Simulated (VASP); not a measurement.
Zn4HO4 (a cell with a defect): single point with PBE

The system is Zn4HO4 (a cell with a defect).

```
Zn O H
1.0
     5.60988    0.00000    0.00000
     0.00000    5.60988    0.00000
     0.00000    0.00000    3.27903
Zn O H
4 4 1
Cartesian
  1.0189 1.0189 1.6395
  4.5910 4.5910 1.6395
  3.8238 1.7860 0.0000
  1.7860 3.8238 0.0000
  4.5915 1.0184 1.6395
  1.0184 4.5915 1.6395
  3.8233 3.8233 0.0000
  1.7866 1.7866 0.0000
  5.6094 3.1885 0.4099
```

```json
{
 "Program": "VASP 6.6.1",
 "Task": "single point",
 "Functional": "PBE",
 "Potentials or basis": "VASP PAW PBE potentials, release 64 (Zn, O, H)",
 "Cutoff": "520 eV",
 "k mesh": "4 × 4 × 8",
 "Occupations": "gaussian, width 0.05 eV",
 "Spin": "no spin polarisation",
 "Dipole correction": "no",
 "Further INCAR settings": "ALGO = Normal; EDIFF = 1e-06; NBANDS = 46"
}
```

The pressure is 3.4 GPa and the largest force is 0.797 eV/Å. The band gap on the k mesh is zero (an odd number of electrons rules out a gap without spin polarisation).

Forces in eV/Å, atoms in the order of the input:
```
Zn  -0.116  0.095 -0.007
Zn   0.175  0.182  0.074
Zn   0.217 -0.144  0.006
Zn  -0.459 -0.298 -0.032
O   -0.117 -0.330  0.071
O    0.421  0.605  0.304
O   -0.687  0.259 -0.199
O    0.481 -0.267 -0.068
H    0.086 -0.103 -0.150
```

Stress tensor (GPa, compression positive):
```
 1.98 -0.50  0.33
-0.50  3.83  0.43
 0.33  0.43  4.51
```

Levels at points of the mesh, in eV from the Fermi level:
```tsv
k point	band 34	band 35	band 36	band 37	band 38	band 39	band 40	band 41
(0.00, 0.00, 0.00)	-1.46	-1.37	-1.32	-1.17	2.36	3.86	4.05	5.71
(0.50, 0.00, 0.00)	-1.67	-1.57	-1.57	-0.16	1.89	3.39	4.69	5.38
(0.00, 0.50, 0.00)	-1.69	-1.62	-1.48	0.04	1.90	3.41	4.72	5.84
(0.50, 0.50, 0.00)	-1.98	-1.93	-1.92	-0.17	2.90	2.97	3.40	5.91
(0.00, 0.00, 0.50)	-2.83	-2.51	-2.42	0.68	4.38	5.34	6.58	6.65
(0.50, 0.00, 0.50)	-2.73	-2.24	-2.13	-0.04	4.45	4.55	5.54	6.25
(0.00, 0.50, 0.50)	-2.61	-2.23	-2.14	0.53	4.60	5.01	5.51	6.26
(0.50, 0.50, 0.50)	-2.47	-2.46	-2.35	-0.38	4.09	4.56	4.64	5.79
```

Wall time 2.5 min on 1 thread of Intel(R) Xeon(R) 6975P-C (Granite Rapids), with other jobs on the host, peak memory 0.36 GiB.

Caveat: an odd number of electrons without spin polarisation forces a metal; a magnetic or distorted state may lie lower.
